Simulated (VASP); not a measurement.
A run of VASP 6.6.1 is set up as follows.

File POSCAR:

```
NaSnI3
1.0
    6.1395237376      0.0000000000      0.0000000000
    0.0000000000      6.1395237376      0.0000000000
    0.0000000000      0.0000000000      6.2159598417
Na Sn I
1 1 3
Direct
    0.0000000000      0.0000000000      0.0000000000
    0.5000000000      0.5000000000      0.5000000000
    0.5000000000      0.5000000000      0.0000000000
    0.5000000000      0.0000000000      0.5000000000
    0.0000000000      0.5000000000      0.5000000000
```

The input INCAR.step1:

```
ALGO = Normal
EDIFF = 1E-5
ENCUT = 520
GGA = PE
ISIF = 2
ISMEAR = 0
LASPH = True
LREAL = False
LWAVE = True
NBANDS = 29
NELM = 60
PREC = Accurate
SIGMA = 0.01
```

Contents of INCAR.step2:

```
ALGO = Normal
EDIFF = 1E-6
ENCUT = 520
GGA = PE
HFSCREEN = 0.2079
ISIF = 2
ISMEAR = 0
ISTART = 1
LASPH = True
LCHARG = True
LELF = True
LHFCALC = True
LREAL = False
LVHAR = True
LWAVE = False
NBANDS = 29
NELM = 60
PREC = Accurate
PRECFOCK = Fast
SIGMA = 0.01
```

File KPOINTS:

```
k-points
0
Gamma
  2 2 2
```

Potentials or basis: VASP PAW PBE potentials, release 64 (Na_pv, Sn_d, I).

Launch:

```console
$ cat potpaw_PBE.64/Na_pv/POTCAR potpaw_PBE.64/Sn_d/POTCAR potpaw_PBE.64/I/POTCAR > POTCAR
$ cp INCAR.step1 INCAR
$ mpirun -np 1 vasp_std > vasp.out
$ cp INCAR.step2 INCAR
$ mpirun -np 1 vasp_std > vasp.out
```

Estimate the pressure.

1.8 GPa.

Estimate the band gap on the k mesh.

0.62 eV.

Stress tensor (GPa, compression positive):
```
1.96 0.00 0.00
0.00 1.96 0.00
0.00 0.00 1.40
```

Caveat: the k points lie up to 0.51 Å⁻¹ apart; the cell differs from its parent crystal (epitaxial xy strain -1.0%); the PAW data sets were made with another functional, which shifts forces and pressure a little; spin-orbit coupling is left out, which moves the levels of the heavy elements. A k mesh can miss the band edges.

Run time: the HSE06 single point behind this (5 atoms in its input) took 15 min on one MPI rank of Intel Xeon 8481C. The host was shared, so the time is rough.
